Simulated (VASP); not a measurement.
# V (Im-3m) in VASP: a series of runs

V is run at these levels: revPBE; tasks: single point.

All numbers are computed with VASP 6.6.1; they aren't measurements. Logs are shortened: lines on timing, memory, paths and dates and some standing lists are left out, and cuts for length are marked.

### 1 The cell of the first run

The structure is cubic, space group Im-3m (No. 229). The conventional cell has a = 3.016 Å, b = 3.016 Å, c = 3.016 Å, α = 90.00°, β = 90.00°, γ = 90.00°. Within 3.4 Å of V (site symmetry m-3m) lie 14 V at 2.61 to 3.02 Å.

### 2 Single point, revPBE, non-collinear spin, zero start, spin-orbit coupling

Contents of INCAR:

```
SYSTEM = V
  ALGO = Normal
  EDIFF = 1E-6
  ENCUT = 500
  GGA = RE
  GGA_COMPAT = .False.
  ISIF = 2
  ISMEAR = -1
  LASPH = .True.
  LCHARG = .False.
  LMAXMIX = 4
  LNONCOLLINEAR = .True.
  LORBIT = 11
  LORBMOM = .True.
  LREAL = .False.
  LSORBIT = .True.
  LWAVE = .False.
  MAGMOM = 0 0 0
  NBANDS = 24
  NELM = 200
  PREC = Accurate
  SIGMA = 0.1
```

Contents of KPOINTS:

```
k-points
0
Gamma
  15 15 15
  0 0 0
```

Contents of POSCAR:

```
V
1.0
   -1.5078977398      1.5078977398      1.5078977398
    1.5078977398     -1.5078977398      1.5078977398
    1.5078977398      1.5078977398     -1.5078977398
V
1
Direct
    0.0000000000      0.0000000000      0.0000000000
```

Potentials or basis: VASP PAW PBE potentials, release 64 (V_sv).

Run with:

```bash
$ cat potpaw_PBE.64/V_sv/POTCAR > POTCAR
$ mpirun -np 1 vasp_ncl > vasp.out
```

OUTCAR:

```text
SYSTEM = V
   EDIFF = 1E-6
   ENCUT = 500
   GGA = RE
   ISIF = 2
   ISMEAR = -1
   LASPH = .True.
   LNONCOLLINEAR = .True.
   LORBIT = 11
   LREAL = .False.
   LSORBIT = .True.
   NELM = 200
   PREC = Accurate

 ion  position               nearest neighbor table
   1  0.000  0.000  0.000-

  LATTYP: Found a body centered cubic cell.
 ALAT       =     3.0157954796

  Lattice vectors:

 A1 = (  -1.5078977398,   1.5078977398,   1.5078977398)
 A2 = (   1.5078977398,  -1.5078977398,   1.5078977398)
 A3 = (   1.5078977398,   1.5078977398,  -1.5078977398)

Analysis of symmetry for initial positions (statically):
=====================================================================
 Subroutine PRICEL returns:
 Original cell was already a primitive cell.

 Routine SETGRP: Setting up the symmetry group for a
 body centered cubic supercell.

 Subroutine GETGRP returns: Found 48 space group operations
 (whereof 48 operations were pure point group operations)
 out of a pool of 48 trial point group operations.

The static configuration has the point symmetry O_h .

Analysis of symmetry for dynamics (positions and initial velocities):
=====================================================================
 Subroutine PRICEL returns:
 Original cell was already a primitive cell.

 Routine SETGRP: Setting up the symmetry group for a
 body centered cubic supercell.

 Subroutine GETGRP returns: Found 48 space group operations
 (whereof 48 operations were pure point group operations)
 out of a pool of 48 trial point group operations.

The dynamic configuration has the point symmetry O_h .

Analysis of structural, dynamic, and magnetic symmetry:
=====================================================================
 Subroutine PRICEL returns:
 Original cell was already a primitive cell.

 Routine SETGRP: Setting up the symmetry group for a
 body centered cubic supercell.

 Subroutine GETGRP returns: Found 48 space group operations
 (whereof 48 operations were pure point group operations)
 out of a pool of 48 trial point group operations.

The overall configuration has the point symmetry O_h .

 Subroutine INISYM returns: Found 48 space group operations
[... 140 lines left out ...]
  ---------------------------------------------------
  free energy    TOTEN  =        -8.64916702 eV

  energy without entropy =       -8.59238524  energy(sigma->0) =       -8.62077613

 E-fermi :   9.5907     XC(G=0): -12.7197

 val. band max:        9.5773504118   @ k =  -0.2667   0.2667   0.1333
 cond. band min:       9.6085119143   @ k =   0.3333   0.1333  -0.0000
 fundamental gap:      0.0311615025
 Fermi energy:         9.5906805886

 k-point     1 :       0.0000    0.0000    0.0000
  band No.  band energies     occupation
      1     -54.2709      1.00000
      2     -54.2709      1.00000
      3     -28.1130      1.00000
      4     -28.1130      1.00000
      5     -27.2711      1.00000
      6     -27.2711      1.00000
[... 637 lines left out ...]
     23      22.7432      0.00000
     24      22.7432      0.00000

 [... further k-points ...]
[... 5 lines left out ...]
  --------------------------------------------------------------------------------------
  -------------------------------------------------------------------------------------
  Total        0.0104882      0.0104882      0.0104882      0.0000000      0.0000000      0.0000000
  in kB        1.2252768      1.2252768      1.2252768      0.0000000      0.0000000      0.0000000
  external PRESSURE =       1.2252768 kB  Pullay stress =       0.0000000 kB

 VOLUME and BASIS-vectors are now :
 -----------------------------------------------------------------------------
  energy-cutoff  :      500.00
  volume of cell :       13.71
      direct lattice vectors                 reciprocal lattice vectors
    -1.507897740  1.507897740  1.507897740     0.000000000  0.331587472  0.331587472
     1.507897740 -1.507897740  1.507897740     0.331587472  0.000000000  0.331587472
     1.507897740  1.507897740 -1.507897740     0.331587472  0.331587472  0.000000000

 POSITION                                       TOTAL-FORCE (eV/Angst)
 -----------------------------------------------------------------------------------
      0.00000      0.00000      0.00000        -0.000000      0.000000      0.000000
 -----------------------------------------------------------------------------------
    total drift:                                0.000000     -0.000000      0.000000

  FREE ENERGIE OF THE ION-ELECTRON SYSTEM (eV)
  ---------------------------------------------------
  free  energy   TOTEN  =        -8.6491670151 eV

  energy  without entropy=       -8.5923852367  energy(sigma->0) =       -8.62077613

 orbital moment (x)

 # of ion     p       d       tot
 ----------------------------------------
  1         0.000  -0.000  -0.000
 ----------------------------------------
            0.000  -0.000  -0.000

 orbital moment (y)

 # of ion     p       d       tot
 ----------------------------------------
  1        -0.000   0.000   0.000
 ----------------------------------------
           -0.000   0.000   0.000

 orbital moment (z)

 # of ion     p       d       tot
 ----------------------------------------
  1         0.000  -0.000  -0.000
 ----------------------------------------
            0.000  -0.000  -0.000

 Spin-Orbit-Coupling matrix elements

 Ion:    1  E_soc:     -0.0172572
 l=   1
     0.0000000    -0.0025575    -0.0025575
    -0.0025575     0.0000000    -0.0025575
    -0.0025575    -0.0025575     0.0000000
 l=   2
     0.0000000    -0.0000830     0.0000000    -0.0000830    -0.0002356
    -0.0000830     0.0000000    -0.0001767    -0.0000830    -0.0000589
     0.0000000    -0.0001767     0.0000000    -0.0001767     0.0000000
    -0.0000830    -0.0000830    -0.0001767     0.0000000    -0.0000589
    -0.0002356    -0.0000589     0.0000000    -0.0000589     0.0000000
 l=   3
     0.0000000     0.0000000     0.0000000     0.0000000     0.0000000     0.0000000     0.0000000
     0.0000000     0.0000000     0.0000000     0.0000000     0.0000000     0.0000000     0.0000000
     0.0000000     0.0000000     0.0000000     0.0000000     0.0000000     0.0000000     0.0000000
     0.0000000     0.0000000     0.0000000     0.0000000     0.0000000     0.0000000     0.0000000
     0.0000000     0.0000000     0.0000000     0.0000000     0.0000000     0.0000000     0.0000000
     0.0000000     0.0000000     0.0000000     0.0000000     0.0000000     0.0000000     0.0000000
     0.0000000     0.0000000     0.0000000     0.0000000     0.0000000     0.0000000     0.0000000

 total charge

# of ion       s       p       d       tot
------------------------------------------
    1        2.335   6.217   3.063  11.615

 magnetization (x)

# of ion       s       p       d       tot
------------------------------------------
    1       -0.000   0.000  -0.000  -0.000

 magnetization (y)

# of ion       s       p       d       tot
------------------------------------------
    1       -0.000   0.000  -0.000  -0.000

 magnetization (z)

# of ion       s       p       d       tot
------------------------------------------
    1        0.000   0.000  -0.000  -0.000
```

OSZICAR:

```text
N       E                     dE             d eps       ncg     rms          rms(c)
DAV:   1     0.142673389111E+03    0.14267E+03   -0.71254E+03  5776   0.123E+03
DAV:   2    -0.628858204978E+01   -0.14896E+03   -0.14422E+03  5896   0.404E+02
DAV:   3    -0.100024302993E+02   -0.37138E+01   -0.37002E+01  6760   0.748E+01
DAV:   4    -0.100263821760E+02   -0.23952E-01   -0.23951E-01  6144   0.632E+00
DAV:   5    -0.100267173097E+02   -0.33513E-03   -0.33513E-03  6416   0.691E-01    0.176E+01
DAV:   6    -0.866750093925E+01    0.13592E+01   -0.31278E+00  5976   0.296E+01    0.143E+00
DAV:   7    -0.865635567838E+01    0.11145E-01   -0.53456E-02  6040   0.268E+00    0.961E-01
DAV:   8    -0.864907586578E+01    0.72798E-02   -0.36706E-03  6208   0.897E-01    0.131E-01
DAV:   9    -0.864916168942E+01   -0.85824E-04   -0.20434E-04  6952   0.203E-01    0.676E-02
DAV:  10    -0.864917009912E+01   -0.84097E-05   -0.15937E-06  5608   0.157E-02    0.241E-02
DAV:  11    -0.864916635557E+01    0.37436E-05   -0.39804E-06  5944   0.240E-02    0.255E-03
DAV:  12    -0.864916701508E+01   -0.65951E-06   -0.91383E-08  3080   0.526E-03
   1 F= -.86491670E+01 E0= -.86207761E+01  d E =-.567818E-01  mag=     0.0000    -0.0000     0.0000
```

stdout:

```text
POSCAR found type information on POSCAR V
 POSCAR found :  1 types and       1 ions
 scaLAPACK will be used
 -----------------------------------------------------------------------------
|                                                                             |
|                                                                             |
|     You enforced a specific xc type in the INCAR file but a different       |
|     I HOPE YOU KNOW WHAT YOU ARE DOING!                                     |
|                                                                             |
 -----------------------------------------------------------------------------

 LDA part: xc-table for (Slater+PW92), standard interpolation
 POSCAR, INCAR and KPOINTS ok, starting setup
 FFT: planning ... GRIDC
 FFT: planning ... GRID_SOFT
 FFT: planning ... GRID
 WAVECAR not read
 entering main loop
```

Wall time 47 s (1 thread of Intel Xeon 8481C, shared host); peak memory 0.19 GiB.

Results:

- Free energy: -8.6492 eV
- Pressure: 0.1 GPa
- Net moment: 0.00 μB per cell
- Valence electrons inside the program's atomic spheres: V 11.62

Moments on the atoms (μB; x, y, z):
```
V   0.00 0.00 0.00
```

Caveat: the PAW data sets were made with another functional, which shifts forces and pressure a little.

### 3 Single point, revPBE, collinear spin, ferromagnetic start

This run uses another cell than the first one, of 13.68 Å³/atom.

Contents of INCAR:

```
PREC = Accurate
ENCUT = 500
EDIFF = 1E-6
ISMEAR = -1
SIGMA = 0.1
LREAL = False
LASPH = True
NELM = 200
ALGO = Normal
ISIF = 2
LWAVE = False
LCHARG = False
ISPIN = 2
MAGMOM = 1
LORBIT = 11
LMAXMIX = 4
GGA = RE
NBANDS = 16
GGA_COMPAT = False
```

Contents of KPOINTS:

```
Automatic mesh
0
Gamma
  8 8 8
```

Contents of POSCAR:

```
V
1.0
   -1.5067049050      1.5067049050      1.5067049050
    1.5067049050     -1.5067049050      1.5067049050
    1.5067049050      1.5067049050     -1.5067049050
V
1
Direct
    0.0000000000      0.0000000000      0.0000000000
```

Potentials or basis: VASP PAW PBE potentials, release 64 (V_sv).

Run with:

```bash
$ cat potpaw_PBE.64/V_sv/POTCAR > POTCAR
$ mpirun -np 1 vasp_std > vasp.out
```

Wall time 8.6 s (1 thread of Intel Xeon 8481C, shared host); peak memory 0.13 GiB.

The run converged. Its results:

```
Free energy                                           : -8.6502 eV
Pressure                                              : -0.3 GPa
Net moment                                            : 0.00 μB per cell
Valence electrons inside the program's atomic spheres : V 11.63
```

Levels at points of the mesh, in eV from the Fermi level:
Spin up:
| k point | band 2 | band 3 | band 4 | band 5 | band 6 | band 7 | band 8 | band 9 | band 10 | band 11 |
| --- | --- | --- | --- | --- | --- | --- | --- | --- | --- | --- |
| (0.00, 0.00, 0.00) | -37.12 | -37.12 | -37.12 | -6.60 | 0.40 | 0.40 | 0.40 | 2.38 | 2.38 | 20.30 |
| (0.50, 0.00, 0.00) | -37.97 | -37.39 | -37.12 | -3.15 | -1.11 | 1.53 | 2.37 | 2.73 | 4.02 | 9.96 |
| (0.50, 0.50, 0.50) | -37.70 | -37.70 | -37.70 | -2.94 | -2.94 | 3.64 | 3.64 | 3.64 | 10.02 | 10.02 |
Spin down:
```csv
k point,band 2,band 3,band 4,band 5,band 6,band 7,band 8,band 9,band 10,band 11
"(0.00, 0.00, 0.00)",-37.12,-37.12,-37.12,-6.60,0.40,0.40,0.40,2.38,2.38,20.31
"(0.50, 0.00, 0.00)",-37.97,-37.39,-37.12,-3.15,-1.11,1.53,2.37,2.73,4.02,9.96
"(0.50, 0.50, 0.50)",-37.70,-37.70,-37.70,-2.94,-2.94,3.64,3.64,3.64,10.02,10.02
```

Caveat: the k points lie up to 0.37 Å⁻¹ apart; the moments typed at the start vanished in this run; the PAW data sets were made with another functional, which shifts forces and pressure a little.

### 4 Single point, revPBE

Contents of INCAR:

```
SYSTEM = V
  PREC = Accurate
  ENCUT = 500
  EDIFF = 1E-6
  ISMEAR = -1
  SIGMA = 0.1
  LREAL = .False.
  LASPH = .True.
  NELM = 120
  ALGO = Normal
  ISIF = 2
  LWAVE = .False.
  LCHARG = .False.
  GGA = RE
  NBANDS = 12
  GGA_COMPAT = .False.
```

Contents of KPOINTS:

```
Automatic mesh
0
Gamma
  15 15 15
  0 0 0
```

Contents of POSCAR:

```
V
1.0
   -1.5078977398      1.5078977398      1.5078977398
    1.5078977398     -1.5078977398      1.5078977398
    1.5078977398      1.5078977398     -1.5078977398
V
1
Direct
    0.0000000000      0.0000000000      0.0000000000
```

Run with:

```bash
$ cat potpaw_PBE.64/V_sv/POTCAR > POTCAR
$ mpirun -np 1 vasp_std > vasp.out
```

Run time: 9.9 s. Hardware: 1 thread of Intel Xeon 8481C, shared host; peak memory 0.13 GiB.

The run converged. Its results:

* Free energy: -8.6405 eV
* Pressure: 0.1 GPa
* Band gap on the k mesh: zero (an odd number of electrons rules out a gap without spin polarisation)

Levels at points of the mesh, in eV from the Fermi level:
```tsv
k point	band 3	band 4	band 5	band 6	band 7	band 8	band 9	band 10
(0.00, 0.00, 0.00)	-37.14	-37.14	-6.58	0.39	0.39	0.39	2.36	2.36
```

Caveat: the PAW data sets were made with another functional, which shifts forces and pressure a little.

### 5 Summary

| spin | cell | k mesh | gap on the mesh (eV) | pressure (GPa) | moment (μB) |
| --- | --- | --- | --- | --- | --- |
| non-collinear, zero start, SOC | a = 2.612 Å, angles 109.5°, 1 atom | 15 × 15 × 15 | - | 0.1 | 0.00 |
| collinear, ferromagnetic start | a = 2.610 Å, angles 109.5°, 1 atom | 8 × 8 × 8 | none | -0.3 | 0.00 |
| off | a = 2.612 Å, angles 109.5°, 1 atom | 15 × 15 × 15 | none | 0.1 | - |

Alike in all rows: task single point; level revPBE; potentials or basis VASP PAW PBE potentials, release 64 (V_sv); cutoff (eV) 500; smearing fermi-dirac 0.1 eV.

Caveats: some runs use coarse meshes; the PAW data sets were made with another functional, which shifts forces and pressure a little; the moments typed at the start vanished in this run (at least some runs).

Total energies depend on the potentials used, so only differences within one code and one set of settings carry meaning.

The gap in the log of VASP goes by the Fermi energy; the results here count the filled bands.